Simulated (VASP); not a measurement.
# Pt (Cmcm) in VASP: single point with r2SCAN

Aim: the single point of Pt with r2SCAN.

All numbers are computed with VASP 6.6.1; they aren't measurements. Logs are shortened: lines on timing, memory, paths and dates and some standing lists are left out, and cuts for length are marked.

### 1 The cell of the first run

It takes space group Cmcm (No. 63, orthorhombic). The conventional cell has a = 2.748 Å, b = 4.761 Å, c = 4.715 Å, α = 90.00°, β = 90.00°, γ = 90.00°. Within 3.6 Å of Pt (site symmetry m2m) lie 12 Pt at 2.75 to 2.85 Å.

This isn't the form of Pt at room conditions, which is fcc.

### 2 Single point, r2SCAN

POSCAR

```
Pt
1.0
    1.3741267744     -2.3806834328      0.0000000000
    1.3741267744      2.3806834328      0.0000000000
    0.0000000000      0.0000000000      4.7154834671
Pt
2
Direct
    0.6644857428      0.3355142572      0.2500000000
    0.3355142572      0.6644857428      0.7500000000
```

INCAR.step1

```
SYSTEM = Pt
  ALGO = Normal
  EDIFF = 1E-5
  ENCUT = 630
  GGA = PE
  GGA_COMPAT = .FALSE.
  ISMEAR = 0
  LASPH = .TRUE.
  LCHARG = .FALSE.
  LREAL = .FALSE.
  LWAVE = .TRUE.
  NBANDS = 25
  NELM = 120
  PREC = Accurate
  SIGMA = 0.1
```

INCAR.step2

```
SYSTEM = Pt
  ALGO = Normal
  EDIFF = 1E-6
  ENCUT = 630
  GGA_COMPAT = .FALSE.
  ISIF = 2
  ISMEAR = 0
  ISTART = 1
  LASPH = .TRUE.
  LCHARG = .FALSE.
  LMIXTAU = .TRUE.
  LREAL = .FALSE.
  LWAVE = .FALSE.
  METAGGA = R2SCAN
  NBANDS = 25
  NELM = 120
  PREC = Accurate
  SIGMA = 0.1
```

KPOINTS

```
k-points
0
G
  8 8 4
  0 0 0
```

Potentials or basis: VASP PAW PBE potentials, release 64 (Pt_sv_GW).

The run is started by

```
cat potpaw_PBE.64/Pt_sv_GW/POTCAR > POTCAR
cp INCAR.step1 INCAR
mpirun -np 1 vasp_std > vasp.out
cp INCAR.step2 INCAR
mpirun -np 1 vasp_std > vasp.out
```

OUTCAR:

```text
SYSTEM = Pt
   EDIFF = 1E-6
   ENCUT = 630
   ISIF = 2
   ISMEAR = 0
   ISTART = 1
   LASPH = .TRUE.
   LREAL = .FALSE.
   METAGGA = R2SCAN
   NELM = 120
   PREC = Accurate

 ion  position               nearest neighbor table
   1  0.664  0.336  0.250-   2 2.83   2 2.83   2 2.85   2 2.85   2 2.85   2 2.85
   2  0.336  0.664  0.750-   1 2.83   1 2.83   1 2.85   1 2.85   1 2.85   1 2.85

  LATTYP: Found a base centered orthorhombic cell.
 ALAT       =     2.7482535488
 B/A-ratio  =     1.7325064013
 C/A-ratio  =     1.7158109262

  Lattice vectors:

 A1 = (   1.3741267744,  -2.3806834328,   0.0000000000)
 A2 = (   1.3741267744,   2.3806834328,   0.0000000000)
 A3 = (   0.0000000000,   0.0000000000,   4.7154834671)

Analysis of symmetry for initial positions (statically):
=====================================================================
 Subroutine PRICEL returns:
 Original cell was already a primitive cell.

 Routine SETGRP: Setting up the symmetry group for a
 base centered orthorhombic supercell.

 Subroutine GETGRP returns: Found  8 space group operations
 (whereof  4 operations were pure point group operations)
 out of a pool of  8 trial point group operations.

The static configuration has the point symmetry C_2h.
 The point group associated with its full space group is D_2h.

Analysis of symmetry for dynamics (positions and initial velocities):
=====================================================================
 Subroutine PRICEL returns:
 Original cell was already a primitive cell.

 Routine SETGRP: Setting up the symmetry group for a
 base centered orthorhombic supercell.

 Subroutine GETGRP returns: Found  8 space group operations
 (whereof  4 operations were pure point group operations)
 out of a pool of  8 trial point group operations.

The dynamic configuration has the point symmetry C_2h.
 The point group associated with its full space group is D_2h.

 Subroutine INISYM returns: Found  8 space group operations
 (whereof  4 operations are pure point group operations),
 and found     1 'primitive' translations

----------------------------------------------------------------------------------------

                                     Primitive cell

  volume of cell :      30.8521

  direct lattice vectors                    reciprocal lattice vectors
     1.374126774 -2.380683433  0.000000000     0.363867446 -0.210023724  0.000000000
     1.374126774  2.380683433  0.000000000     0.363867446  0.210023724  0.000000000
     0.000000000  0.000000000  4.715483467     0.000000000  0.000000000  0.212067332

  length of vectors
     2.748795736  2.748795736  4.715483467     0.420130317  0.420130317  0.212067332

  position of ions in fractional coordinates (direct lattice)
     0.664485743  0.335514257  0.250000000
     0.335514257  0.664485743  0.750000000

  ion indices of the primitive-cell ions
   primitive index   ion index
                 1           1
                 2           2

----------------------------------------------------------------------------------------

 KPOINTS: k-points

Automatic generation of k-mesh.
 Grid dimensions read from file:
 generate k-points for:    8    8    4

 Generating k-lattice:

  Cartesian coordinates                     Fractional coordinates (reciprocal lattice)
     0.045483431 -0.026252965  0.000000000     0.125000000  0.000000000  0.000000000
     0.045483431  0.026252965  0.000000000     0.000000000  0.125000000  0.000000000
     0.000000000  0.000000000  0.053016833     0.000000000  0.000000000  0.250000000

  Length of vectors
     0.052516290  0.052516290  0.053016833

  Shift w.r.t. Gamma in fractional coordinates (k-lattice)
     0.000000000  0.000000000  0.000000000

 Subroutine IBZKPT returns following result:
 ===========================================

 Found     63 irreducible k-points:

 Following reciprocal coordinates:
            Coordinates               Weight
  0.000000  0.000000  0.000000      1.000000
  0.125000  0.000000  0.000000      4.000000
  0.250000  0.000000  0.000000      4.000000
  0.375000 -0.000000  0.000000      4.000000
  0.500000  0.000000  0.000000      2.000000
  0.125000  0.125000  0.000000      2.000000
[... 16 lines left out ...]
  0.125000  0.000000  0.250000      8.000000
  0.250000  0.000000  0.250000      8.000000
 [... further k-points ...]
   k-points           NKPTS =     63   k-points in BZ     NKDIM =     63   number of bands    NBANDS=     25
   number of dos      NEDOS =    301   number of ions     NIONS =      2
   total plane-waves  NPLWV =  23040
   dimension x,y,z NGX =    24 NGY =   24 NGZ =   40
   dimension x,y,z NGXF=    48 NGYF=   48 NGZF=   80
   ions per type =               2
   NGX,Y,Z   is equivalent  to a cutoff of  14.52, 14.52, 14.10 a.u.
   NGXF,Y,Z  is equivalent  to a cutoff of  29.03, 29.03, 28.20 a.u.
 SYSTEM =  Pt
   PREC   = accura    normal or accurate (medium, high low for compatibility)
   ISTART =      1    job   : 0-new  1-cont  2-samecut
   ICHARG =      0    charge: 1-file 2-atom 10-const
   ISPIN  =      1    spin polarized calculation?
   LNONCOLLINEAR =      F non collinear calculations
   LSORBIT =      F    spin-orbit coupling
   LASPH  =      T    aspherical Exc in radial PAW
   ENCUT  =  630.0 eV  46.30 Ry    6.80 a.u.   5.63  5.63  9.65*2*pi/ulx,y,z
   NELM   =    120;   NELMIN=  2; NELMDL=  0     # of ELM steps
   EDIFF  = 0.1E-05   stopping-criterion for ELM
   LREAL  =      F    real-space projection
   EDIFFG = 0.1E-04   stopping-criterion for IOM
   NSW    =      0    number of steps for IOM
   IBRION =     -1    ionic relax: 0-MD 1-quasi-New 2-CG
   NFREE  =      0    steps in history (QN), initial steepest desc. (CG)
   ISIF   =      2    stress and relaxation
   ISYM   =      2    0-nonsym 1-usesym 2-fastsym
   POTIM  = 0.5000    time-step for ionic-motion
   TEBEG  =    0.0;   TEEND  =   0.0 temperature during run
   PSTRESS=    0.0 pullay stress
   NELECT =      36.0000    total number of electrons
   NUPDOWN=      -1.0000    fix difference up-down
   EMIN   =  10.00;   EMAX   =-10.00  energy-range for DOS
   EFERMI =   0.00;   METHOD = LEGACY
   ISMEAR =     0;   SIGMA  =   0.10  broadening in eV -4-tet -1-fermi 0-gaus
   EFERMI_NEDOS =   21; number of points for ismear=-14 and -15
   IALGO  =     38    algorithm
   IMIX   =      4    mixing-type and parameters
     AMIX     =   0.40;   BMIX     =  1.00
     AMIX_MAG =   1.60;   BMIX_MAG =  1.00
  volume/ion in A,a.u.               =      15.43       104.10
  Fermi-wavevector in a.u.,A,eV,Ry     =   1.723511  3.256964 40.415981  2.970491
  Thomas-Fermi vector in A             =   2.799374
   LORBIT       =      0    0 simple, 1 ext, 2 COOP (PROOUT), +10 PAW based schemes
   METAGGA = R2SCAN    functional components
   LHFCALC =     F    Hartree Fock is set to
   AEXX    =    0.0000 exact exchange contribution
   IVDW    =     0    specifies the selected vdW correction
   LEPSILON=     F    determine dielectric tensor
   LRPA    =     F    only Hartree local field effects (RPA)
 non-spin polarized calculation
 Gauss-broadening in eV      SIGMA  =   0.10
  energy-cutoff  :      630.00
  volume of cell :       30.85
 maximum number of plane-waves:      1135
   NGX = 11   NGY = 11   NGZ = 19

 number of electron      36.0000000 magnetization

 Free energy of the ion-electron system (eV)
  ---------------------------------------------------
  ext. energy  EPLUGINS =         0.00000000
  ---------------------------------------------------
  free energy    TOTEN  =      -102.66816686 eV

  energy without entropy =     -102.64816244  energy(sigma->0) =     -102.65816465

 E-fermi :  10.0018     XC(G=0): -15.0963

 val. band max:       10.0016236173   @ k =   0.2500   0.1250   0.0000
 cond. band min:      10.0073436824   @ k =   0.3750  -0.0000   0.2500
 fundamental gap:      0.0057200651
 Fermi energy:        10.0018190145

 k-point     1 :       0.0000    0.0000    0.0000
  band No.  band energies     occupation
      1     -90.5075      2.00000
      2     -90.4820      2.00000
      3     -44.2269      2.00000
      4     -43.9493      2.00000
      5     -43.9404      2.00000
      6     -43.8963      2.00000
[... 17 lines left out ...]
     24      28.1818      0.00000
     25      32.0507      0.00000

 k-point     2 :       0.1250    0.0000    0.0000
  band No.  band energies     occupation
      1     -90.5022      2.00000
      2     -90.4780      2.00000
      3     -44.2054      2.00000
      4     -44.0055      2.00000
      5     -43.9652      2.00000
      6     -43.9571      2.00000
[... 17 lines left out ...]
     24      28.4877      0.00000
     25      29.9230      0.00000

 k-point     3 :       0.2500    0.0000    0.0000
  band No.  band energies     occupation
      1     -90.4900      2.00000
      2     -90.4704      2.00000
      3     -44.1566      2.00000
      4     -44.1493      2.00000
      5     -44.1085      2.00000
      6     -44.0082      2.00000
[... 17 lines left out ...]
     24      27.1122      0.00000
     25      29.3968      0.00000

 k-point     4 :       0.3750   -0.0000    0.0000
  band No.  band energies     occupation
      1     -90.4764      2.00000
      2     -90.4631      2.00000
      3     -44.3072      2.00000
      4     -44.2553      2.00000
      5     -44.0799      2.00000
      6     -44.0501      2.00000
[... 17 lines left out ...]
     24      24.4841      0.00000
     25      25.2438      0.00000
[... 477 lines left out ...]
 k-point    22 :       0.0000    0.0000    0.2500
  band No.  band energies     occupation
      1     -90.5036      2.00000
      2     -90.4857      2.00000
      3     -44.1692      2.00000
      4     -43.9416      2.00000
      5     -43.9334      2.00000
      6     -43.9040      2.00000
[... 17 lines left out ...]
     24      27.6153      0.00000
     25      30.9327      0.00000

 k-point    23 :       0.1250    0.0000    0.2500
  band No.  band energies     occupation
      1     -90.4987      2.00000
      2     -90.4816      2.00000
      3     -44.1565      2.00000
      4     -43.9937      2.00000
      5     -43.9737      2.00000
      6     -43.9565      2.00000
[... 17 lines left out ...]
     24      27.9872      0.00000
     25      29.2275      0.00000

 k-point    24 :       0.2500    0.0000    0.2500
  band No.  band energies     occupation
      1     -90.4870      2.00000
      2     -90.4732      2.00000
      3     -44.1824      2.00000
      4     -44.1286      2.00000
      5     -44.0710      2.00000
      6     -43.9981      2.00000
[... 17 lines left out ...]
     24      27.6156      0.00000
     25      27.9126      0.00000

 [... further k-points ...]

------------------------ aborting loop because EDIFF is reached ----------------------------------------

  FORCE on cell =-STRESS in cart. coord.  units (eV):
  Direction    XX          YY          ZZ          XY          YZ          ZX
  --------------------------------------------------------------------------------------
  -------------------------------------------------------------------------------------
  Total       -0.1887392     -0.1861353     -0.1701632      0.0000000     -0.0000000      0.0000000
  in kB       -9.8013982     -9.6661729     -8.8367289      0.0000000     -0.0000000      0.0000000
  external PRESSURE =      -9.4347667 kB  Pullay stress =       0.0000000 kB

 VOLUME and BASIS-vectors are now :
 -----------------------------------------------------------------------------
  energy-cutoff  :      630.00
  volume of cell :       30.85
      direct lattice vectors                 reciprocal lattice vectors
     1.374126774 -2.380683433  0.000000000     0.363867446 -0.210023724  0.000000000
     1.374126774  2.380683433  0.000000000     0.363867446  0.210023724  0.000000000
     0.000000000  0.000000000  4.715483467     0.000000000  0.000000000  0.212067332

 POSITION                                       TOTAL-FORCE (eV/Angst)
 -----------------------------------------------------------------------------------
      1.37413     -0.78318      1.17887         0.000000      0.004335     -0.000000
      1.37413      0.78318      3.53661         0.000000     -0.004335      0.000000
 -----------------------------------------------------------------------------------
    total drift:                               -0.000000     -0.000000     -0.000000

  FREE ENERGIE OF THE ION-ELECTRON SYSTEM (eV)
  ---------------------------------------------------
  free  energy   TOTEN  =      -102.6681668578 eV

  energy  without entropy=     -102.6481624376  energy(sigma->0) =     -102.65816465
```

Run time: 3.5 min. Hardware: 1 thread of Intel Xeon Platinum 8259CL at 2.50GHz (Skylake/Cascade Lake), shared host; peak memory 0.21 GiB.

What came out:

| Property | Result |
| --- | --- |
| Free energy | -102.6682 eV |
| Pressure | -0.9 GPa |
| Largest force | 0.004 eV/Å |
| Band gap on the k mesh | zero (bands 18 and 19 overlap by 1.42 eV) |

Forces in eV/Å, atoms in the order of the input:
```
Pt   0.000  0.004  0.000
Pt   0.000 -0.004  0.000
```

Stress tensor (GPa, compression positive):
```
-0.98  0.00  0.00
 0.00 -0.97  0.00
 0.00  0.00 -0.88
```

Caveat: the PAW data sets were made with another functional, which shifts forces and pressure a little; spin-orbit coupling is left out, which moves the levels of the heavy elements.
